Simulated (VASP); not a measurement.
Wanted: the native input for a VASP 6.6.1 run.

- Task: single point
- Functional: PBEsol
- Potentials or basis: VASP PAW PBE potentials, release 64 (Na_pv, Cd)
- Cutoff: 500 eV
- k mesh: 3 × 3 × 3
- Occupations: fermi-dirac, width 0.035 eV
- Spin: no spin polarisation
- Dipole correction: no
- Further INCAR settings: ALGO = Normal; EDIFF = 1e-06; NBANDS = 30; ISYM = 0

The structure of Na3Cd2 lies in POSCAR:

```
Na3Cd2
1.0
    8.2434680000      0.0000000000      0.0000000000
    0.0000000000      6.8380930000      0.0000000000
    0.0000000000      0.0000000000      5.5585730000
Na Cd
3 2
Direct
    0.5000000000      0.0000000000      0.0000000000
    0.0000000000      0.0000000000      0.5000000000
    0.0000000000      0.0000000000      0.0000000000
    0.5000000000      0.5000000000      0.5000000000
    0.5000000000      0.0000000000      0.5000000000
```

One way to write it, as run:

INCAR

```
  PREC = Accurate
  ENCUT = 500
  EDIFF = 1E-6
  ISMEAR = -1
  SIGMA = 0.035
  LREAL = F
  LASPH = T
  NELM = 120
  ALGO = Normal
  ISIF = 2
  LWAVE = F
  LCHARG = F
  GGA = PS
  NBANDS = 30
  ISYM = 0
  GGA_COMPAT = F
```

KPOINTS

```
Automatic mesh
0
Gamma
  3 3 3
```

Potentials or basis: VASP PAW PBE potentials, release 64 (Na_pv, Cd).

Launch:

```bash
$ cat potpaw_PBE.64/Na_pv/POTCAR potpaw_PBE.64/Cd/POTCAR > POTCAR
$ mpirun -np 1 vasp_std > vasp.out
```

It gave:

```
Pressure               : 0.1 GPa
Band gap on the k mesh : zero (an odd number of electrons rules out a gap without spin polarisation)
```

Caveat: the k points lie up to 0.38 Å⁻¹ apart, too coarse for converged energies and pressures of a metal; the PAW data sets were made with another functional, which shifts forces and pressure a little.

Run time: 110 s on 1 thread of Intel(R) Xeon(R) Processor (Emerald Rapids) (shared host), peak memory 0.37 GiB.
